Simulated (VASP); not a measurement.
The system is CdTe.

```
CELL_PARAMETERS angstrom
0.00000 3.27996 3.27996
3.27996 0.00000 3.27996
3.27996 3.27996 0.00000
ATOMIC_POSITIONS crystal
Cd 0.00000 0.00000 0.00000
Te 0.25000 0.25000 0.25000
```

Base run:

* Program: VASP 6.6.1
* Functional: PBE
* Potentials or basis: VASP PAW PBE potentials, release 64 (Cd, Te)
* Cutoff: 500 eV
* k mesh: 4 × 4 × 4
* Occupations: gaussian, width 0.01 eV
* Spin: no spin polarisation

Its results: band gap on the k mesh 0.65 eV; pressure 1.3 GPa.

Q: The run is repeated on the same cell with these changes: functional from PBE to HSE06; cutoff from 500 eV to 400 eV; k mesh from 4 × 4 × 4 to 2 × 2 × 2. What comes out?

A: Band gap on the k mesh 1.59 eV; pressure 2.8 GPa.

Several settings changed at once.

Caveats: some runs use coarse meshes; spin-orbit coupling is left out, which moves the levels of the heavy elements; semilocal functionals underestimate gaps, and a narrow one can read as zero (at least some runs); the PAW data sets were made with another functional, which shifts forces and pressure a little (at least some runs).

Wall-clock times with 2 atoms in the input: PBE single point, 6.5 s; HSE06 single point, 35 s. They ran on one MPI rank of Intel Xeon 8481C. Launch command: `mpirun -np 1 vasp_std > vasp.out`. Each time covers all that its run computed. The hosts were shared with other jobs, which can slow a run.
